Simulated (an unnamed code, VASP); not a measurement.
# TaN in VASP and in the unnamed code

```
CELL_PARAMETERS angstrom
5.14895 0.00000 0.00000
-2.57447 4.45912 0.00000
0.00000 0.00000 2.87556
ATOMIC_POSITIONS crystal
Ta 0.00000 0.00000 0.00000
Ta 0.33333 0.66667 0.50000
Ta 0.66667 0.33333 0.50000
N 0.39340 0.00000 0.00000
N 0.60660 0.60660 0.00000
N 0.00000 0.39340 0.00000
```

Alike in both runs: functional LDA; k mesh 12 × 12 × 18; occupations fermi-dirac, width 0.15 eV; no spin polarisation.

The unnamed code relaxed the structure, and its values are those at the end. VASP's run is a single point on that final structure, the one shown.

|  | VASP | unnamed code |
| --- | --- | --- |
| version | VASP 6.6.1 | unnamed code |
| potentials or method | VASP PAW LDA potentials, release 64 (Ta_sv_GW, N) | scalar-relativistic, plane waves, PAW |
| plane-wave cutoff (eV) | 700 | 420 |
| valence electrons in the cell | 54 | 54 |

```csv
,VASP,unnamed code,unnamed code less VASP
gap on the k mesh at the Fermi level (eV),none,none,-
pressure (GPa),1.1,0.0,-1.15
rms of the force components (eV/Å),0.004,0.000,-0.0036
```

The unnamed code warns that its potentials were made for another functional, while VASP's fit it. LDA's correlation is that of Perdew and Zunger in VASP and of Perdew and Wang (1992) in the unnamed code. A gap of «none» marks a metal or a gap that the smearing closes.

Neither program's run includes spin-orbit coupling.

How long it took:

- unnamed code: 22 s of wall time on 4 threads of an Intel Xeon 6975P-C (Granite Rapids), started by `dft run input.yaml --threads 4 --pin off --max-ram 10240MiB --backend cpu --events-out ev --progress --plain --runs-dir out`.

Each time is that of a single run on a shared host, so it is rough. The unnamed code's time covers its whole relaxation, of 5 steps. The unnamed code was a development build. These times show the scale of the cost.
